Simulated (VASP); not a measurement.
Write the native input for VASP 6.6.1 that does the following.

- Task: relaxation of cell and atoms
- Functional: PBE
- Potentials or basis: VASP PAW PBE potentials, release 64 (Zr_sv, Si, O)
- Cutoff: 600 eV
- k mesh: 12 × 12 × 4
- Occupations: gaussian, width 0.02 eV
- Spin: no spin polarisation
- Dipole correction: no
- Further INCAR settings: ALGO = Normal; EDIFF = 1e-06; IBRION = 2; EDIFFG = -0.01; NSW = 100; ISIF = 3

The structure of ZrSi2O6 lies in POSCAR:

```
ZrSi2O6
1.0
    3.5788741020      0.0000000000      0.0000000000
   -1.7894370510      3.0993958893      0.0000000000
    0.0000000000      0.0000000000      7.4442221044
Zr Si O
1 2 6
Direct
    0.0000000000      0.0000000000      0.0000000000
    0.3333333333      0.6666666667      0.6488669982
    0.6666666667      0.3333333333      0.3511330018
    0.3333333333      0.6666666667      0.8912167415
    0.6666666667      0.3333333333      0.5816663034
    0.0000000000      0.0000000000      0.2852976568
    0.0000000000      0.0000000000      0.7147023432
    0.3333333333      0.6666666667      0.4183336966
    0.6666666667      0.3333333333      0.1087832585
```

These files were run (other wordings do the same):

INCAR

```
SYSTEM = ZrSi2O6
  ALGO = Normal
  EDIFF = 1E-6
  EDIFFG = -0.01
  ENCUT = 600
  GGA = PE
  IBRION = 2
  ISIF = 3
  ISMEAR = 0
  LASPH = .True.
  LCHARG = .False.
  LREAL = .False.
  LWAVE = .False.
  NELM = 80
  NSW = 100
  PREC = Accurate
  SIGMA = 0.02
```

KPOINTS

```
k-points
0
Gamma
  12 12 4
  0 0 0
```

Potentials or basis: VASP PAW PBE potentials, release 64 (Zr_sv, Si, O).

Run with:

```sh
$ cat potpaw_PBE.64/Zr_sv/POTCAR potpaw_PBE.64/Si/POTCAR potpaw_PBE.64/O/POTCAR > POTCAR
$ mpirun -np 1 vasp_std > vasp.out
```

Results of the run:

```
Relaxed volume                        : 9.18 Å³/atom
Relaxed cell                          : a = 3.574 Å, b = 3.574 Å, c = 7.469 Å, α = 90.00°, β = 90.00°, γ = 120.00°
Space group after relaxing (to 0.1 Å) : P-3m1 (No. 164)
Energy gained by relaxing             : 0.1 meV/atom
Ionic steps                           : 8
Pressure after relaxing               : 0.0 GPa
Largest force after relaxing          : 0.008 eV/Å
Band gap on the k mesh                : 1.68 eV
```

Wall time 13 min on 1 thread of AMD EPYC 7R13 Processor (Zen 3), with other jobs on the host, peak memory 0.33 GiB.
